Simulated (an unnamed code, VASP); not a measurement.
**Two plane-wave programs on Cd2As3**

```
Cd As
1.0
     4.22740    0.00000    0.00000
    -2.11370    3.66104    0.00000
     0.00000    0.00000    7.43632
Cd As
2 3
Cartesian
  0.0000 2.4407 2.8244
  2.1137 1.2203 4.6119
  0.0000 0.0000 0.0000
  0.0000 2.4407 6.0033
  2.1137 1.2203 1.4330
```

Alike in both runs: functional PBE; k mesh 12 × 12 × 6; occupations gaussian, width 0.1 eV; no spin polarisation.

The unnamed code relaxed the structure, and its values are those at the end. VASP's run is a single point on that final structure, the one shown.

```csv
,VASP,unnamed code
version,VASP 6.6.1,unnamed code
potentials or method,"VASP PAW PBE potentials, release 64 (Cd, As)","scalar-relativistic, plane waves, PAW"
plane-wave cutoff (eV),500,420
valence electrons in the cell,39,85
```

|  | VASP | unnamed code | unnamed code less VASP |
| --- | --- | --- | --- |
| gap on the k mesh at the Fermi level (eV) | none | none | - |
| pressure (GPa) | 0.2 | 0.0 | -0.23 |
| rms of the force components (eV/Å) | 0.007 | 0.001 | -0.0065 |

A gap of «none» marks a metal or a gap that the smearing closes. VASP's potentials hold 39 valence electrons a cell and the unnamed code's 85, so a difference there can come from the potentials and not from the codes.

Time and hardware:

|  | unnamed code | VASP |
| --- | --- | --- |
| wall time | 193 s | not given |
| run on | 1 thread | 1 core |
| processor | Arm Neoverse V2 | virtual AMD Turin |
| launch command | `dft run input.yaml --threads 1 --pin off --max-ram 2560MiB --backend cpu --events-out ev --progress --plain --runs-dir out` | `mpirun -np 1 vasp_std > vasp.out` |

Each time is that of a single run on a host shared with other jobs, which can slow it. The unnamed code's time covers its whole relaxation, of 7 steps. The unnamed code was a development build. These times show the scale of the cost.
